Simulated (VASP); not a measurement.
## W: single point with LDA

The system is W.

```
W
1.0
     0.00000    2.37846    1.49653
     2.37846    0.00000    1.49653
     2.37846    2.37846    0.00000
W
1
Direct
  0.00000 0.00000 0.00000
```

```json
{
 "Program": "VASP 6.6.1",
 "Task": "single point",
 "Functional": "LDA",
 "Potentials or basis": "VASP PAW LDA potentials, release 64 (W_sv)",
 "Cutoff": "520 eV",
 "k mesh": "22 × 22 × 22",
 "Occupations": "gaussian, width 0.15 eV",
 "Spin": "no spin polarisation",
 "Dipole correction": "no",
 "Further INCAR settings": "ALGO = Fast; EDIFF = 1e-06; NBANDS = 13"
}
```

| Property | Result |
| --- | --- |
| Pressure | -22.7 GPa |
| Band gap on the k mesh | zero (bands 7 and 8 overlap by 5.82 eV) |

Stress tensor (GPa, compression positive):
```
-32.80   0.00   0.00
  0.00 -32.80   0.00
  0.00   0.00  -2.38
```

Levels at points of the mesh, in eV from the Fermi level:
| k point | band 4 | band 5 | band 6 | band 7 | band 8 | band 9 | band 10 | band 11 |
| --- | --- | --- | --- | --- | --- | --- | --- | --- |
| (0.00, 0.00, 0.00) | -37.63 | -9.16 | -2.01 | -0.48 | -0.48 | 0.93 | 2.89 | 13.84 |
| (0.50, 0.00, 0.00) | -37.75 | -5.78 | -3.67 | 1.01 | 1.84 | 3.91 | 5.51 | 10.37 |
| (0.50, 0.50, 0.00) | -38.21 | -5.45 | -5.19 | 4.61 | 4.61 | 5.04 | 6.85 | 6.85 |
| (0.50, 0.00, 0.50) | -37.68 | -5.88 | -2.13 | 0.11 | 0.65 | 2.18 | 5.38 | 9.52 |

Wall time 2.2 min on 1 thread of Intel(R) Xeon(R) Platinum 8488C (Sapphire Rapids), on a shared host, peak memory 0.28 GiB.

Caveat: the stress differs along the axes, from -33 to -2 GPa; spin-orbit coupling is left out, which moves the levels of the heavy elements.
